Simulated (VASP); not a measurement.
Set up this calculation in VASP 6.6.1, as the native input.

| Property | Result |
| --- | --- |
| Task | relaxation of cell and atoms |
| Functional | PBEsol |
| Potentials or basis | VASP PAW PBE potentials, release 64 (Al, N) |
| Cutoff | 600 eV |
| k mesh | 18 × 18 × 10 |
| Occupations | gaussian, width 0.02 eV |
| Spin | no spin polarisation |
| Target pressure | 20 GPa |
| Dipole correction | no |
| Further INCAR settings | ALGO = Normal; EDIFF = 1e-07; IBRION = 2; EDIFFG = -0.004; NSW = 70; ISIF = 3 |

The structure of AlN lies in POSCAR:

```
AlN
1.0
    3.0346629885      0.0000000000      0.0000000000
   -1.5173314943      2.6280952400      0.0000000000
    0.0000000000      0.0000000000      4.8192454921
Al N
2 2
Direct
    0.3333333333      0.6666666667     -0.0021519640
    0.6666666667      0.3333333333      0.4978480360
    0.3333333333      0.6666666667      0.3821519640
    0.6666666667      0.3333333333      0.8821519640
```

These files were run (other wordings do the same):

INCAR

```
SYSTEM = AlN
ALGO = Normal ; EDIFF = 1E-7
EDIFFG = -0.004 ; ENCUT = 600
GGA = PS ; GGA_COMPAT = .False.
IBRION = 2 ; ISIF = 3
ISMEAR = 0 ; LASPH = .True.
LCHARG = .False. ; LREAL = .False.
LWAVE = .False. ; NELM = 120
NELMIN = 4 ; NSW = 70
PREC = Accurate ; PSTRESS = 200.0
SIGMA = 0.02
```

KPOINTS

```
k-points
0
Gamma
  18 18 10
  0 0 0
```

Potentials or basis: VASP PAW PBE potentials, release 64 (Al, N).

Launch:

```console
$ cat potpaw_PBE.64/Al/POTCAR potpaw_PBE.64/N/POTCAR > POTCAR
$ mpirun -np 1 vasp_std > vasp.out
```

Results of the run:

```
Pressure after relaxing : 20.0 GPa
Band gap on the k mesh  : 4.81 eV
```

Caveat: the cell is relaxed towards a set pressure, so the run minimises the enthalpy, not the energy; the PAW data sets were made with another functional, which shifts forces and pressure a little.

It took 56 s on 1 thread of Oxide Virtual Turin-like Processor, with other jobs on the host, peak memory 0.21 GiB.
